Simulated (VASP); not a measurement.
# V: relaxation of cell and atoms with PBE

The system is V.

```xyz
1
Lattice="2.0847 1.2036 0.8928 -2.0847 1.2036 0.8928 0.0000 -2.4071 0.8928" Properties=species:S:1:pos:R:3 pbc="T T T"
V     0.0000    0.0000    0.0000
```

```json
{
 "Program": "VASP 6.6.1",
 "Task": "relaxation of cell and atoms",
 "Functional": "PBE",
 "Potentials or basis": "VASP PAW PBE potentials, release 64 (V_sv)",
 "Cutoff": "500 eV",
 "k mesh": "27 × 27 × 27",
 "Occupations": "gaussian, width 0.1 eV",
 "Spin": "no spin polarisation",
 "Dipole correction": "no",
 "Further INCAR settings": "ALGO = Normal; EDIFF = 1e-07; IBRION = 2; EDIFFG = -0.01; NSW = 100; ISIF = 3"
}
```

| Quantity | Value |
| --- | --- |
| Relaxed volume | 13.46 Å³/atom |
| Relaxed cell | a = 2.594 Å, b = 2.594 Å, c = 2.594 Å, α = 109.42°, β = 109.42°, γ = 109.42° |
| Space group after relaxing (to 0.1 Å) | Im-3m (No. 229) |
| Energy gained by relaxing | 3.7 meV/atom |
| Ionic steps | 8 |
| Pressure after relaxing | 0.0 GPa |
| Band gap on the k mesh | zero (an odd number of electrons rules out a gap without spin polarisation) |

The path:
```csv
step,energy change (eV),largest force (eV/Å),pressure (GPa),volume (Å³)
1,0.0000,0.0000,0.35,13.44
2,-0.0018,0.0000,-0.44,13.50
3,-0.0028,0.0000,-1.49,13.57
4,-0.0036,0.0000,-0.17,13.48
5,-0.0036,0.0000,0.26,13.45
6,-0.0036,0.0000,0.19,13.45
7,-0.0037,0.0000,0.12,13.46
8,-0.0037,0.0000,0.01,13.46
```

Final structure:
```xyz
1
Lattice="2.1173 1.2224 0.8670 -2.1173 1.2224 0.8670 0.0000 -2.4448 0.8670" Properties=species:S:1:pos:R:3 pbc="T T T"
V     0.0000    0.0000    0.0000
```

Levels at points of the mesh, in eV from the Fermi level:
| k point | band 5 | band 6 | band 7 | band 8 | band 9 | band 10 |
| --- | --- | --- | --- | --- | --- | --- |
| (0.00, 0.00, 0.00) | -6.59 | 0.40 | 0.40 | 0.43 | 2.42 | 2.42 |

It took 17 min on 1 thread of Oxide Virtual Turin-like Processor, on a shared host, peak memory 0.34 GiB.
